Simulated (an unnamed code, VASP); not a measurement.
**Two plane-wave programs on Bi**

The input INCAR:

```
PREC = Accurate ; ENCUT = 520
EDIFF = 1E-7 ; ISMEAR = 0
SIGMA = 0.01 ; LREAL = F
LASPH = T ; NELM = 100
ALGO = Normal ; ISIF = 2
LWAVE = F ; LCHARG = F
LDIPOL = T ; IDIPOL = 3
DIPOL = 0.5 0.5 0.324 ; GGA = PE
NBANDS = 38
```

File KPOINTS:

```
regular mesh
0
Gamma
  4 4 1
```

POSCAR

```
Bi
1.0
    5.1182504689      0.0000000000      0.0000000000
    0.0000000000      4.5196968759      0.0000000000
    0.0000000000      0.0000000000     29.3597916812
Bi
4
Direct
    0.0480844891      0.0000000000      0.3738669590
    0.4519155109      0.5000000000      0.3738669590
    0.5480844891      0.5000000000      0.2732765973
    0.9519155109      0.0000000000      0.2732765973
```

Input for the unnamed code:

```yaml
crystal:
  lattice:
    - [5.1182504689, 0.0, 0.0]
    - [0.0, 4.5196968759, 0.0]
    - [0.0, 0.0, 29.3597916812]
  atoms:
    - { symbol: Bi, position: [0.0480844891, 0.0, 0.373866959] }
    - { symbol: Bi, position: [0.4519155109, 0.5, 0.373866959] }
    - { symbol: Bi, position: [0.5480844891, 0.5, 0.2732765973] }
    - { symbol: Bi, position: [0.9519155109, 0.0, 0.2732765973] }
  periodic: [true, true, false]
kpoints:
  mp_grid: { grid: [4, 4, 1] }
hamiltonian:
  xc: pbe
scf:
  occupations: { method: fixed }
  n_extra_bands: 5
output:
  forces: true
  stress: true
  eigenvalues: true
```

Alike in both runs: task single point; functional PBE; k mesh 4 × 4 × 1; no spin polarisation.

|  | VASP | unnamed code |
| --- | --- | --- |
| version | VASP 6.6.1 | unnamed code |
| potentials or method | VASP PAW PBE potentials, release 64 (Bi_d) | plane waves, PAW |
| plane-wave cutoff (eV) | 520 | 420 |
| occupations | gaussian, width 0.01 eV | fixed |
| valence electrons in the cell | 60 | 60 |

|  | VASP | unnamed code | unnamed code less VASP |
| --- | --- | --- | --- |
| gap on the k mesh at the Fermi level (eV) | 0.54 | 0.55 | +0.005 |
| rms of the force components (eV/Å) | 0.097 | 0.092 | -0.0047 |

Atom by atom the forces differ by 0.005 eV/Å (rms over components).

Spin-orbit coupling is off throughout.

Time and hardware:

- unnamed code: 8.9 s of wall time on 4 threads of an Arm Neoverse N1, started by `dft run input.yaml --threads 4 --pin off --max-ram 4608MiB --backend cpu --events-out ev --progress --plain --runs-dir out`.

Each run was timed once on a host shared with other jobs, which can slow it. A time includes anything else that the run computed. The unnamed code was a development build.
